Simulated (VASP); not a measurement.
# B3N (P4_2/mmc) in VASP: single point with PBE

Aim: the single point of B3N with PBE.

Everything below comes from runs of VASP 6.6.1. Logs are shortened: lines on timing, memory, paths and dates and some standing lists are left out, and cuts for length are marked.

### Step 1. The cell of the first run

The structure is tetragonal, space group P4_2/mmc (No. 131). The conventional cell has a = 3.184 Å, b = 3.184 Å, c = 6.004 Å, α = 90.00°, β = 90.00°, γ = 90.00°. B (site symmetry m2m) has 4 B at 1.58 to 1.78 Å within 2.1 Å. Within 2.4 Å of B (site symmetry mmm) lie 4 B at 1.78 Å and 4 N at 2.19 Å. N (site symmetry -4m2) has 20 B at 2.19 to 3.24 Å and 6 N at 3.00 to 3.18 Å within 3.3 Å.

The cell was generated, and may not be a known phase.

### Step 2. Single point, PBE

INCAR

```
ALGO = Normal
EDIFF = 1E-6
ENCUT = 600
GGA = PE
GGA_COMPAT = False
ISIF = 2
ISMEAR = 0
LASPH = True
LCHARG = True
LELF = True
LREAL = False
LVHAR = True
LWAVE = False
NBANDS = 24
NELM = 120
PREC = Accurate
SIGMA = 0.2
```

KPOINTS

```
k-points
0
Gamma
  4 4 3
```

POSCAR

```
B3N
1.0
    3.1837077522      0.0000000000      0.0000000000
    0.0000000000      3.1837077522      0.0000000000
    0.0000000000      0.0000000000      6.0037967968
B N
6 2
Direct
    0.0000000000      0.7485341565      0.0000000000
    0.0000000000      0.2514658435      0.0000000000
    0.7485341565      0.0000000000      0.5000000000
    0.2514658435      0.0000000000      0.5000000000
    0.5000000000      0.0000000000      0.0000000000
    0.0000000000      0.5000000000      0.5000000000
    0.5000000000      0.5000000000      0.7500000000
    0.5000000000      0.5000000000      0.2500000000
```

Potentials or basis: VASP PAW PBE potentials, release 64 (B, N).

Started as:

```console
> cat potpaw_PBE.64/B/POTCAR potpaw_PBE.64/N/POTCAR > POTCAR
> mpirun -np 1 vasp_std > vasp.out
```

OUTCAR:

```text
EDIFF = 1E-6
   ENCUT = 600
   GGA = PE
   ISIF = 2
   ISMEAR = 0
   LASPH = True
   LREAL = False
   NELM = 120
   PREC = Accurate

 ion  position               nearest neighbor table
   1  0.000  0.749  0.000-   2 1.58   2 1.60   5 1.78   5 1.78
   2  0.000  0.251  0.000-   1 1.58   1 1.60   5 1.78   5 1.78
   3  0.749  0.000  0.500-   4 1.58   4 1.60   6 1.78   6 1.78
   4  0.251  0.000  0.500-   3 1.58   3 1.60   6 1.78   6 1.78
   5  0.500  0.000  0.000-   1 1.78   2 1.78   1 1.78   2 1.78
   6  0.000  0.500  0.500-   3 1.78   4 1.78   3 1.78   4 1.78
   7  0.500  0.500  0.750-
   8  0.500  0.500  0.250-

  LATTYP: Found a simple tetragonal cell.
 ALAT       =     3.1837077522
 C/A-ratio  =     1.8857876615

  Lattice vectors:

 A1 = (   3.1837077522,   0.0000000000,   0.0000000000)
 A2 = (   0.0000000000,   3.1837077522,   0.0000000000)
 A3 = (   0.0000000000,   0.0000000000,   6.0037967968)

Analysis of symmetry for initial positions (statically):
=====================================================================
 Subroutine PRICEL returns:
 Original cell was already a primitive cell.

 Routine SETGRP: Setting up the symmetry group for a
 simple tetragonal supercell.

 Subroutine GETGRP returns: Found 16 space group operations
 (whereof  8 operations were pure point group operations)
 out of a pool of 16 trial point group operations.

The static configuration has the point symmetry D_2h.
 The point group associated with its full space group is D_4h.

Analysis of symmetry for dynamics (positions and initial velocities):
=====================================================================
 Subroutine PRICEL returns:
 Original cell was already a primitive cell.

 Routine SETGRP: Setting up the symmetry group for a
 simple tetragonal supercell.

 Subroutine GETGRP returns: Found 16 space group operations
 (whereof  8 operations were pure point group operations)
 out of a pool of 16 trial point group operations.

The dynamic configuration has the point symmetry D_2h.
 The point group associated with its full space group is D_4h.

 Subroutine INISYM returns: Found 16 space group operations
 (whereof  8 operations are pure point group operations),
 and found     1 'primitive' translations

----------------------------------------------------------------------------------------

                                     Primitive cell

  volume of cell :      60.8545

  direct lattice vectors                    reciprocal lattice vectors
     3.183707752  0.000000000  0.000000000     0.314099182  0.000000000  0.000000000
     0.000000000  3.183707752  0.000000000     0.000000000  0.314099182  0.000000000
     0.000000000  0.000000000  6.003796797     0.000000000  0.000000000  0.166561267

  length of vectors
     3.183707752  3.183707752  6.003796797     0.314099182  0.314099182  0.166561267

  position of ions in fractional coordinates (direct lattice)
     0.000000000  0.748534156  0.000000000
     0.000000000  0.251465844  0.000000000
     0.748534156  0.000000000  0.500000000
     0.251465844  0.000000000  0.500000000
     0.500000000  0.000000000  0.000000000
     0.000000000  0.500000000  0.500000000
     0.500000000  0.500000000  0.750000000
     0.500000000  0.500000000  0.250000000

  ion indices of the primitive-cell ions
   primitive index   ion index
                 1           1
                 2           2
                 3           3
                 4           4
                 5           5
                 6           6
                 7           7
                 8           8

----------------------------------------------------------------------------------------

 KPOINTS: k-points

Automatic generation of k-mesh.
 Grid dimensions read from file:
 generate k-points for:    4    4    3

 Generating k-lattice:

  Cartesian coordinates                     Fractional coordinates (reciprocal lattice)
     0.078524795  0.000000000  0.000000000     0.250000000  0.000000000  0.000000000
     0.000000000  0.078524795  0.000000000     0.000000000  0.250000000  0.000000000
     0.000000000  0.000000000  0.055520422     0.000000000  0.000000000  0.333333333

  Length of vectors
     0.078524795  0.078524795  0.055520422

  Shift w.r.t. Gamma in fractional coordinates (k-lattice)
     0.000000000  0.000000000  0.000000000

 Subroutine IBZKPT returns following result:
 ===========================================

 Found     12 irreducible k-points:

 Following reciprocal coordinates:
            Coordinates               Weight
  0.000000  0.000000  0.000000      1.000000
  0.250000  0.000000  0.000000      4.000000
  0.500000  0.000000  0.000000      2.000000
  0.250000  0.250000  0.000000      4.000000
  0.500000  0.250000  0.000000      4.000000
  0.500000  0.500000  0.000000      1.000000
  0.000000  0.000000  0.333333      2.000000
  0.250000  0.000000  0.333333      8.000000
  0.500000  0.000000  0.333333      4.000000
  0.250000  0.250000  0.333333      8.000000
  0.500000  0.250000  0.333333      8.000000
  0.500000  0.500000  0.333333      2.000000
   k-points           NKPTS =     12   k-points in BZ     NKDIM =     12   number of bands    NBANDS=     24
   number of dos      NEDOS =    301   number of ions     NIONS =      8
   total plane-waves  NPLWV =  37632
   dimension x,y,z NGX =    28 NGY =   28 NGZ =   48
   dimension x,y,z NGXF=    56 NGYF=   56 NGZF=   96
   ions per type =               6   2
   NGX,Y,Z   is equivalent  to a cutoff of  14.62, 14.62, 13.29 a.u.
   NGXF,Y,Z  is equivalent  to a cutoff of  29.24, 29.24, 26.58 a.u.
 SYSTEM =  unknown system
   PREC   = accura    normal or accurate (medium, high low for compatibility)
   ISTART =      0    job   : 0-new  1-cont  2-samecut
   ICHARG =      2    charge: 1-file 2-atom 10-const
   ISPIN  =      1    spin polarized calculation?
   LNONCOLLINEAR =      F non collinear calculations
   LSORBIT =      F    spin-orbit coupling
   LASPH  =      T    aspherical Exc in radial PAW
   ENCUT  =  600.0 eV  44.10 Ry    6.64 a.u.   6.36  6.36 11.99*2*pi/ulx,y,z
   NELM   =    120;   NELMIN=  2; NELMDL= -5     # of ELM steps
   EDIFF  = 0.1E-05   stopping-criterion for ELM
   LREAL  =      F    real-space projection
   EDIFFG = 0.1E-04   stopping-criterion for IOM
   NSW    =      0    number of steps for IOM
   IBRION =     -1    ionic relax: 0-MD 1-quasi-New 2-CG
   NFREE  =      0    steps in history (QN), initial steepest desc. (CG)
   ISIF   =      2    stress and relaxation
   ISYM   =      2    0-nonsym 1-usesym 2-fastsym
   POTIM  = 0.5000    time-step for ionic-motion
   TEBEG  =    0.0;   TEEND  =   0.0 temperature during run
   PSTRESS=    0.0 pullay stress
   NELECT =      28.0000    total number of electrons
   NUPDOWN=      -1.0000    fix difference up-down
   EMIN   =  10.00;   EMAX   =-10.00  energy-range for DOS
   EFERMI =   0.00;   METHOD = LEGACY
   ISMEAR =     0;   SIGMA  =   0.20  broadening in eV -4-tet -1-fermi 0-gaus
   EFERMI_NEDOS =   21; number of points for ismear=-14 and -15
   IALGO  =     38    algorithm
   IMIX   =      4    mixing-type and parameters
     AMIX     =   0.40;   BMIX     =  1.00
     AMIX_MAG =   1.60;   BMIX_MAG =  1.00
  volume/ion in A,a.u.               =       7.61        51.33
  Fermi-wavevector in a.u.,A,eV,Ry     =   1.263853  2.388337 21.732933  1.597326
  Thomas-Fermi vector in A             =   2.397189
   LORBIT       =      0    0 simple, 1 ext, 2 COOP (PROOUT), +10 PAW based schemes
   GGA     = PE    functional components
   LHFCALC =     F    Hartree Fock is set to
   AEXX    =    0.0000 exact exchange contribution
   IVDW    =     0    specifies the selected vdW correction
   LEPSILON=     F    determine dielectric tensor
   LRPA    =     F    only Hartree local field effects (RPA)
 non-spin polarized calculation
 Gauss-broadening in eV      SIGMA  =   0.20
  energy-cutoff  :      600.00
  volume of cell :       60.85
 maximum number of plane-waves:      2049
 NGX is ok and might be reduce to    28

 number of electron      27.9999999 magnetization

 Free energy of the ion-electron system (eV)
  ---------------------------------------------------
  ext. energy  EPLUGINS =         0.00000000
  ---------------------------------------------------
  free energy    TOTEN  =       -45.63610117 eV

  energy without entropy =      -45.57524578  energy(sigma->0) =      -45.60567347

 E-fermi :   6.0834     XC(G=0): -11.7355

 val. band max:        6.0547039191   @ k =   0.5000   0.2500   0.3333
 cond. band min:       6.2016225223   @ k =   0.5000   0.0000   0.0000
 fundamental gap:      0.1469186032
 Fermi energy:         6.0834285565

 k-point     1 :       0.0000    0.0000    0.0000
  band No.  band energies     occupation
      1     -11.2210      2.00000
      2      -8.7506      2.00000
      3      -7.4235      2.00000
      4      -3.4354      2.00000
      5      -0.3530      2.00000
      6      -0.3530      2.00000
[... 16 lines left out ...]
     23      13.2919      0.00000
     24      13.7194      0.00000

 k-point     2 :       0.2500    0.0000    0.0000
  band No.  band energies     occupation
      1     -10.6346      2.00000
      2      -8.3370      2.00000
      3      -6.8000      2.00000
      4      -5.0768      2.00000
      5      -1.9690      2.00000
      6      -0.4566      2.00000
[... 16 lines left out ...]
     23      12.2408      0.00000
     24      12.2610      0.00000
[... 241 lines left out ...]
     23      13.4074      0.00000
     24      13.7342      0.00000

 k-point    12 :       0.5000    0.5000    0.3333
  band No.  band energies     occupation
      1      -8.2523      2.00000
      2      -7.5744      2.00000
      3      -4.9688      2.00000
      4      -4.5251      2.00000
      5      -3.2468      2.00000
      6      -3.2468      2.00000
[... 16 lines left out ...]
     23      16.9976      0.00000
     24      17.2721      0.00000

------------------------ aborting loop because EDIFF is reached ----------------------------------------

  FORCE on cell =-STRESS in cart. coord.  units (eV):
  Direction    XX          YY          ZZ          XY          YZ          ZX
  --------------------------------------------------------------------------------------
  -------------------------------------------------------------------------------------
  Total       -0.0989671     -0.0989671      0.0211054      0.0000000      0.0000000      0.0000000
  in kB       -2.6056075     -2.6056075      0.5556647      0.0000000      0.0000000      0.0000000
  external PRESSURE =      -1.5518501 kB  Pullay stress =       0.0000000 kB

 VOLUME and BASIS-vectors are now :
 -----------------------------------------------------------------------------
  energy-cutoff  :      600.00
  volume of cell :       60.85
      direct lattice vectors                 reciprocal lattice vectors
     3.183707752  0.000000000  0.000000000     0.314099182  0.000000000  0.000000000
     0.000000000  3.183707752  0.000000000     0.000000000  0.314099182  0.000000000
     0.000000000  0.000000000  6.003796797     0.000000000  0.000000000  0.166561267

 POSITION                                       TOTAL-FORCE (eV/Angst)
 -----------------------------------------------------------------------------------
      0.00000      2.38311      0.00000        -0.000000     -0.007708      0.000000
      0.00000      0.80059      0.00000        -0.000000      0.007708     -0.000000
      2.38311      0.00000      3.00190        -0.007708      0.000000      0.000000
      0.80059      0.00000      3.00190         0.007708      0.000000     -0.000000
      1.59185      0.00000      0.00000        -0.000000      0.000000     -0.000000
      0.00000      1.59185      3.00190        -0.000000      0.000000     -0.000000
      1.59185      1.59185      4.50285        -0.000000      0.000000      0.000000
      1.59185      1.59185      1.50095        -0.000000      0.000000      0.000000
 -----------------------------------------------------------------------------------
    total drift:                                0.000000      0.000000     -0.000000

  FREE ENERGIE OF THE ION-ELECTRON SYSTEM (eV)
  ---------------------------------------------------
  free  energy   TOTEN  =       -45.6361011673 eV

  energy  without entropy=      -45.5752457796  energy(sigma->0) =      -45.60567347
```

It took 26 s on 1 thread of Intel Xeon 8481C, shared host; peak memory 0.18 GiB.

What came out:

| Property | Result |
| --- | --- |
| Free energy | -45.6361 eV |
| Pressure | -0.2 GPa |
| Largest force | 0.008 eV/Å |
| Band gap on the k mesh | zero (bands 14 and 15 overlap by 1.43 eV) |

Forces on the atoms (eV/Å):
```
B    0.000 -0.008  0.000
B    0.000  0.008  0.000
B   -0.008  0.000  0.000
B    0.008  0.000  0.000
B    0.000  0.000  0.000
B    0.000  0.000  0.000
N    0.000  0.000  0.000
N    0.000  0.000  0.000
```

Levels at points of the mesh, in eV from the Fermi level:
```csv
k point,band 12,band 13,band 14,band 15,band 16,band 17
"(0.00, 0.00, 0.00)",-2.74,-1.93,-1.93,-1.00,2.61,2.71
"(0.50, 0.00, 0.00)",-1.41,-0.86,-0.25,0.12,0.42,1.89
"(0.50, 0.50, 0.00)",-1.77,-1.47,-1.24,0.99,0.99,2.93
```

Caveat: the k points lie up to 0.49 Å⁻¹ apart, too coarse for converged energies and pressures of a metal.

The gap in the log of VASP goes by the Fermi energy; the results here count the filled bands.